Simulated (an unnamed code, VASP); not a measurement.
## TiAl in VASP and in the unnamed code

```xyz
2
Lattice="2.9203 0.0000 0.0000 -1.4601 2.5290 0.0000 0.0000 0.0000 4.7667" Properties=species:S:1:pos:R:3 pbc="T T T"
Ti    0.0000    0.0000    0.0000
Al    0.0000    1.6860    2.3834
```

Alike in both runs: task single point; functional LDA; k mesh 21 × 21 × 12; occupations gaussian, width 0.15 eV; no spin polarisation.

```csv
,VASP,unnamed code
version,VASP 6.6.1,unnamed code
potentials or method,"VASP PAW LDA potentials, release 64 (Ti_sv, Al)","scalar-relativistic, plane waves, PAW"
plane-wave cutoff (eV),520,520
valence electrons in the cell,15,15
```

```csv
,VASP,unnamed code,unnamed code less VASP
gap on the k mesh at the Fermi level (eV),none,none,-
pressure (GPa),-10.6,-10.7,-0.08
"traceless stress, the component that is largest in VASP (GPa)",-1.23,-1.29,-0.060
```

The unnamed code warns that its potentials were made for another functional, while VASP's fit it. LDA's correlation is that of Perdew and Zunger in VASP and of Perdew and Wang (1992) in the unnamed code. A gap of «none» marks a metal or a gap that the smearing closes.

Run times:

- unnamed code: 15 s of wall time on 2 threads of an Arm Neoverse N1, started by `dft run input.yaml --threads 2 --pin off --max-ram 4096MiB --backend cpu --events-out ev --progress --plain --runs-dir out`.

Each run was timed once on a host shared with other jobs, which can slow it. A run may also have computed things that aren't shown. The unnamed code was a development build.
